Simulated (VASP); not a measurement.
Write the native input for VASP 6.6.1 that does the following.

| Property | Result |
| --- | --- |
| Task | single point |
| Functional | PBE |
| Potentials or basis | VASP PAW PBE potentials, release 64 (Pb_d) |
| Cutoff | 520 eV |
| k mesh | 12 × 12 × 1 |
| Occupations | gaussian, width 0.1 eV |
| Spin | no spin polarisation |
| Dipole correction | yes |
| Further INCAR settings | ALGO = Normal; EDIFF = 1e-06; NBANDS = 28 |

The structure of Pb lies in POSCAR:

```
Pb
1.0
    6.2664316480      0.0000002459      0.0000000000
   -3.1332160369      5.4268888753      0.0000000000
    0.0000000000      0.0000000000     23.8000000000
Pb
3
Direct
    0.0000000000      0.5000000000      0.2941176471
    0.5000000000      0.0000000000      0.2941176471
    0.5000000000      0.5000000000      0.2941176471
```

The input as run:

INCAR

```
PREC     = Accurate       # precision mode
ENCUT    = 520            # plane-wave cutoff, eV
EDIFF    = 1E-6           # SCF threshold, eV
ISMEAR   = 0              # smearing method
SIGMA    = 0.1            # smearing width, eV
LREAL    = F              # projectors in reciprocal space
LASPH    = T              # aspherical terms in the spheres
NELM     = 100            # most SCF steps
ALGO     = Normal         # electronic algorithm
ISIF     = 2              # what is computed and relaxed
LWAVE    = F              # write WAVECAR
LCHARG   = T              # write CHGCAR
LDIPOL   = T            
IDIPOL   = 3            
DIPOL    = 0.5 0.5 0.294
GGA      = PE             # functional
LELF     = T              # ELF
LVHAR    = T            
LVACPOTAV= T            
NBANDS   = 28             # bands
```

KPOINTS

```
regular mesh
0
Gamma
  12 12 1
```

Potentials or basis: VASP PAW PBE potentials, release 64 (Pb_d).

Run with:

```bash
$ cat potpaw_PBE.64/Pb_d/POTCAR > POTCAR
$ mpirun -np 1 vasp_std > vasp.out
```

It gave:

```yaml
Band_gap_on_the_k_mesh: zero (band 21 reaches -2.35 eV, above the bottom of band 22 at -4.00 eV)
```

Caveat: spin-orbit coupling is left out, which moves the levels of the heavy elements.

Wall time 8.2 min on 1 thread of Intel(R) Xeon(R) 6975P-C (Granite Rapids) (shared host), peak memory 0.91 GiB.
